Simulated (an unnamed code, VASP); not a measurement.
# Two plane-wave programs on NaAl

```
Na Al
1.0
     0.00000    3.06313    3.06313
     3.06313    0.00000    3.06313
     3.06313    3.06313    0.00000
Na Al
1 1
Direct
  0.00000 0.00000 0.00000
  0.50000 0.50000 0.50000
```

Alike in both runs: task relaxation of cell and atoms; functional PBE; k mesh 16 × 16 × 16; occupations gaussian, width 0.1 eV; no spin polarisation.

```csv
,VASP,unnamed code
version,VASP 6.6.1,unnamed code
potentials or method,"VASP PAW PBE potentials, release 64 (Na_pv, Al)","scalar-relativistic, plane waves, PAW"
plane-wave cutoff (eV),600,420
valence electrons in the cell,10,12
```

VASP gave:

* gap on the k mesh at the Fermi level, each at its own relaxed structure (eV): none
* relaxed volume (Å³/atom): 28.99
* relaxed length of the cell vector where the two differ most in proportion (Å): 4.344

Task: Estimate the unnamed code's values.

Result: gap on the k mesh at the Fermi level, each at its own relaxed structure (eV): none; relaxed volume (Å³/atom): 29.01; relaxed length of the cell vector where the two differ most in proportion (Å): 4.345.

A gap of «none» marks a metal or a gap that the smearing closes. VASP's potentials hold 10 valence electrons a cell and the unnamed code's 12, so a difference there can come from the potentials and not from the codes.

Run times:

- unnamed code: 13 s of wall time on 1 thread of an Intel Xeon Platinum 8488C (Sapphire Rapids), started by `dft run input.yaml --threads 1 --pin off --max-ram 2560MiB --backend cpu --events-out ev --progress --plain --runs-dir out`.

Each time is that of a single run on a shared host, so it is rough. The unnamed code's time covers its whole relaxation, of 4 steps. The unnamed code was a development build.
